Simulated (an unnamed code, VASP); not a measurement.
## Two plane-wave programs on ZrC

```
Zr C
1.0
     0.00000    2.54552    2.54552
     2.54552    0.00000    2.54552
     2.54552    2.54552    0.00000
Zr C
1 1
Direct
  0.50000 0.50000 0.50000
  0.75000 0.75000 0.75000
```

Alike in both runs: functional PBEsol-based global hybrid with a share of 0.25 of exact exchange; k mesh 5 × 5 × 5; occupations fermi-dirac, width 0.05 eV; no spin polarisation.

|  | VASP | unnamed code |
| --- | --- | --- |
| version | VASP 6.6.1 | unnamed code |
| potentials or method | VASP PAW PBE potentials, release 64 (Zr_sv, C) | unnamed-code PAW |
| plane-wave cutoff (eV) | 520 | 420 |
| valence electrons in the cell | 16 | 16 |
| task | single point | band structure |

VASP gave:

* gap on the k mesh at the Fermi level (eV): 2.14
* pressure (GPa): -3.9

Q: Estimate the unnamed code's values.

A: gap on the k mesh at the Fermi level (eV): 2.10; pressure (GPa): -4.0.

VASP's potentials were made for PBE, not for PBEsol-based global hybrid.

The k mesh is coarse, so the values compare programs but aren't converged.

Run times:

|  | VASP | unnamed code |
| --- | --- | --- |
| wall time | not given | 24 s |
| run on | 1 core | 2 threads |
| processor | Intel Xeon Platinum 8259CL (Skylake/Cascade Lake) | AMD EPYC 7R13 (Zen 3) |
| GPUs | none | 1 NVIDIA H100 GPU |
| launch command | `mpirun -np 1 vasp_std > vasp.out` | not recorded |

Each run was timed once on a shared host, so it is rough. A time includes anything else that the run computed. The unnamed code was a development build.
